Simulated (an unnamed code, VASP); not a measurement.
## Cd: VASP beside the unnamed code

```
CELL_PARAMETERS angstrom
2.96178 0.00000 0.00000
-1.48089 2.56498 0.00000
0.00000 0.00000 5.79703
ATOMIC_POSITIONS crystal
Cd 0.33333 0.66667 0.25000
Cd 0.66667 0.33333 0.75000
```

Alike in both runs: functional r2SCAN; k mesh 18 × 18 × 8; occupations gaussian, width 0.1 eV; no spin polarisation.

The unnamed code relaxed the structure, and its values are those at the end. VASP's run is a single point on that final structure, the one shown.

|  | VASP | unnamed code |
| --- | --- | --- |
| version | VASP 6.6.1 | unnamed code |
| potentials or method | VASP PAW PBE potentials, release 64 (Cd) | scalar-relativistic, plane waves, PAW |
| plane-wave cutoff (eV) | 520 | 500 |
| valence electrons in the cell | 24 | 40 |

```csv
,VASP,unnamed code,unnamed code less VASP
gap on the k mesh at the Fermi level (eV),none,none,-
pressure (GPa),0.4,0.0,-0.35
```

VASP's potentials were made for PBE, not for r2SCAN. A gap of «none» marks a metal or a gap that the smearing closes. VASP's potentials hold 24 valence electrons a cell and the unnamed code's 40, so a difference there can come from the potentials and not from the codes.

Run times:

- unnamed code: 146 s of wall time on 1 thread of an Arm Neoverse V1, started by `dft run input.yaml --threads 1 --pin off --max-ram 2560MiB --backend cpu --events-out ev --progress --plain --runs-dir out`.

Each run was timed once on a host shared with other jobs, which can slow it. The unnamed code's time covers its whole relaxation, of 6 steps. The unnamed code was a development build.
